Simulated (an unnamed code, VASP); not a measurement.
## LaLuAs2: VASP beside the unnamed code

INCAR

```
SYSTEM = LaLuAs2
  PREC = Accurate
  ENCUT = 520
  EDIFF = 1E-6
  ISMEAR = -1
  SIGMA = 0.02
  LREAL = .False.
  LASPH = .True.
  NELM = 80
  ALGO = Normal
  ISIF = 2
  LWAVE = .False.
  LCHARG = .True.
  GGA = PE
  LELF = .True.
  LVHAR = .True.
  NBANDS = 31
```

The input KPOINTS:

```
regular mesh
0
Gamma
  8 8 8
  0 0 0
```

File POSCAR:

```
LaLuAs2
1.0
    2.1030128963      1.2141750618      6.8415678131
   -2.1030128963      1.2141750618      6.8415678131
    0.0000000000     -2.4283501236      6.8415678131
La Lu As
1 1 2
Direct
    1.0000000000      0.0000000000      0.0000000000
    0.5000000000      0.5000000000      0.5000000000
    0.2433640454      0.2433640454      0.2433640454
    0.7566359546      0.7566359546      0.7566359546
```

Input for the unnamed code:

```yaml
crystal:
  lattice:
    - [2.1030128963, 1.2141750618, 6.8415678131]
    - [-2.1030128963, 1.2141750618, 6.8415678131]
    - [0.0, -2.4283501236, 6.8415678131]
  atoms:
    - { symbol: La, position: [1.0, 0.0, 0.0] }
    - { symbol: Lu, position: [0.5, 0.5, 0.5] }
    - { symbol: As, position: [0.2433640454, 0.2433640454, 0.2433640454] }
    - { symbol: As, position: [0.7566359546, 0.7566359546, 0.7566359546] }
kpoints:
  mp_grid: { grid: [8, 8, 8] }
  band_path:
    path:
      - [[0.0, 0.0, 0.0], [0.5, 0.5, 0.5], [0.812336196133, 0.187663803867, 0.5]]
      - [[0.5, -0.187663803867, 0.187663803867], [0.5, -4.024238196457e-18, -4.024238196457e-18], [0.0, 0.0, 0.0], [0.3438319019335, -0.3438319019335, -1.743828121343e-19]]
      - [[0.6561680980665, 5.239591398655e-17, 0.3438319019335], [0.5, -8.048476392914e-18, 0.5], [0.0, 0.0, 0.0]]
    npoints: 10
hamiltonian:
  xc: pbe
scf:
  occupations: { method: fermi_dirac, width: 0.02 }
  n_extra_bands: 5
output:
  forces: true
  stress: true
  eigenvalues: true
  write_density: true
  write_potential: true
  elf: true
  volumetric_format: npy
```

Alike in both runs: task single point; functional PBE; k mesh 8 × 8 × 8; occupations fermi-dirac, width 0.02 eV; no spin polarisation.

|  | VASP | unnamed code |
| --- | --- | --- |
| version | VASP 6.6.1 | unnamed code |
| potentials or method | VASP PAW PBE potentials, release 64 (La, Lu, As) | plane waves, PAW |
| plane-wave cutoff (eV) | 520 | 420 |
| valence electrons in the cell | 46 | 66 |

```csv
,VASP,unnamed code,unnamed code less VASP
pressure (GPa),0.4,0.2,-0.13
"traceless stress, the component that is largest in VASP (GPa)",-0.06,-0.05,+0.008
rms of the force components (eV/Å),0.029,0.019,-0.0094
```

Atom by atom the forces differ by 0.009 eV/Å (rms over components). VASP's potentials hold 46 valence electrons a cell and the unnamed code's 66, so a difference there can come from the potentials and not from the codes.

Neither program's run includes spin-orbit coupling.

Time and hardware:

|  | VASP | unnamed code |
| --- | --- | --- |
| wall time | not given | 48 s |
| run on | 1 core | 2 threads |
| processor | Intel Xeon 6975P-C (Granite Rapids) | not recorded |
| launch command | `mpirun -np 1 vasp_std > vasp.out` | `dft run input.yaml --threads 2 --pin off --max-ram 2211MiB --backend cpu --events-out ev --progress --plain --runs-dir out` |

Each time is that of a single run on a host shared with other jobs, which can slow it. A run may also have computed things that aren't shown. The unnamed code was a development build.
